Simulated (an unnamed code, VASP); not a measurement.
Two plane-wave programs on Zn2C

```xyz
3
Lattice="4.4012 0.0000 0.0000 -2.2006 3.8115 0.0000 0.0000 0.0000 17.0000" Properties=species:S:1:pos:R:3 pbc="T T T"
Zn    0.0000    0.0000    9.6694
Zn    0.0000    0.0000    7.3306
C     0.0000    0.0000    8.5000
```

Alike in both runs: task single point; functional PBE; k mesh 6 × 6 × 1; occupations gaussian, width 0.1 eV; no spin polarisation.

|  | VASP | unnamed code |
| --- | --- | --- |
| version | VASP 6.6.1 | unnamed code |
| potentials or method | VASP PAW PBE potentials, release 64 (Zn, C) | scalar-relativistic, plane waves, PAW |
| plane-wave cutoff (eV) | 520 | 420 |
| valence electrons in the cell | 28 | 28 |

The unnamed code gave:

- gap on the k mesh at the Fermi level (eV): none
- rms of the force components (eV/Å): 29.279

Problem. What did VASP give for the same quantities?

Solution. gap on the k mesh at the Fermi level (eV): none; rms of the force components (eV/Å): 32.955.

Atom by atom the forces differ by 3.676 eV/Å (rms over components). A gap of «none» marks a metal or a gap that the smearing closes. The unnamed code's warnings: slab cell height set.

Run times:

|  | VASP | unnamed code |
| --- | --- | --- |
| wall time | not given | 8.5 s |
| run on | 1 core | 1 thread |
| processor | Intel Xeon Platinum 8259CL (Skylake/Cascade Lake) | Arm Neoverse V1 |
| launch command | `mpirun -np 1 vasp_std > vasp.out` | `dft run input.yaml --threads 1 --pin off --max-ram 2048MiB --backend cpu --events-out ev --progress --plain --runs-dir out` |

Each run was timed once on a host shared with other jobs, which can slow it. A time includes anything else that the run computed. The unnamed code was a development build.
